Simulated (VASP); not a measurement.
Wanted: the native input for a VASP 6.6.1 run.

```yaml
Task: single point
Functional: PBE
Dispersion: D3(BJ)
Potentials_or_basis: VASP PAW PBE potentials, release 64 (O, H, C)
Cutoff: 520 eV
k_mesh: 1 × 1 × 1
Occupations: fermi-dirac, width 0.02 eV
Spin: no spin polarisation
Dipole_correction: no
Further_INCAR_settings: LREAL = Auto; ALGO = Normal; EDIFF = 1e-06; NBANDS = 69
```

The structure of H22CO11 lies in POSCAR:

```
H22CO11
1.0
    7.1203670000      0.0000000000      0.0000000000
    0.0000000000      7.1203670000      0.0000000000
    0.0000000000      0.0000000000      7.1203670000
O H C
11 22 1
Direct
    0.3895585719      0.2201431471      0.4798909944
    0.1494585883      0.5073474443      0.2941983187
    0.5027971171      1.0309300068      0.9744020217
    0.8603629560      0.7007925294      0.9799214001
    0.6672268438      0.4895815061      0.2111408022
    0.3648547891      0.3846992718      0.8489309610
    0.2341311901      0.8855021097      0.3395330606
    0.7675025740      0.9163151281      0.6951888856
    0.7480232409      0.9127619405      0.2443272938
    0.2910805019      0.7428830564      0.7702692853
   -0.0147745193      0.2097504244      0.6118645289
    0.3233541192      0.2144271496      0.6011628333
    0.3357692096      0.1112021333      0.4069312719
    0.0754595936      0.4219445430      0.2233171408
    0.2518128630      0.4300901906      0.3428474965
    0.5127825574      1.1305175702      0.8747442372
    0.6190973021      0.9661018877      0.9682225649
    0.8316706147      0.7762521230      0.8667249876
    1.0026449479      0.7005116450      0.9816769276
    0.5809110682      0.4103159289      0.2731039004
    0.7099212723      0.5665297870      0.3034815481
    0.4565354567      0.4903679824      0.8356029963
    0.3273286335      0.3702337253      0.9852301152
    0.3630430847      0.8570906528      0.3786462130
    0.1645139920      0.7645673320      0.3393504857
    0.8773985948      1.0019989138      0.7191342806
    0.7612669403      0.9229439999      0.5622884326
    0.6341807943      0.9738964298      0.2261119406
    0.7714770882      0.8112081863      0.1522533881
    0.2768396629      0.8188622862      0.8822157622
    0.2793957109      0.8270219779      0.6653730068
    0.0256166571      0.4830930765      0.7085308945
   -0.2112250675      0.3912579225      0.7137413001
   -0.0668645310      0.3515970455      0.6842343941
```

These files were run (other wordings do the same):

INCAR

```
PREC = Accurate
ENCUT = 520
EDIFF = 1E-6
ISMEAR = -1
SIGMA = 0.02
LREAL = Auto
LASPH = True
NELM = 120
ALGO = Normal
ISIF = 2
LWAVE = False
LCHARG = False
GGA = PE
IVDW = 12
NBANDS = 69
GGA_COMPAT = False
```

KPOINTS

```
Automatic mesh
0
Gamma
  1 1 1
```

Potentials or basis: VASP PAW PBE potentials, release 64 (O, H, C).

Launch:

```bash
$ cat potpaw_PBE.64/O/POTCAR potpaw_PBE.64/H/POTCAR potpaw_PBE.64/C/POTCAR > POTCAR
$ mpirun -np 1 vasp_gam > vasp.out
```

Results of the run:

The pressure is 1.6 GPa and the largest force is 4.068 eV/Å. The band gap on the k mesh is 3.49 eV. The dispersion energy per atom is -0.034 eV.

Caveat: the k points lie up to 0.88 Å⁻¹ apart.

It took 83 s on 1 thread of Intel Xeon 8259CL, on a shared host, peak memory 0.39 GiB.
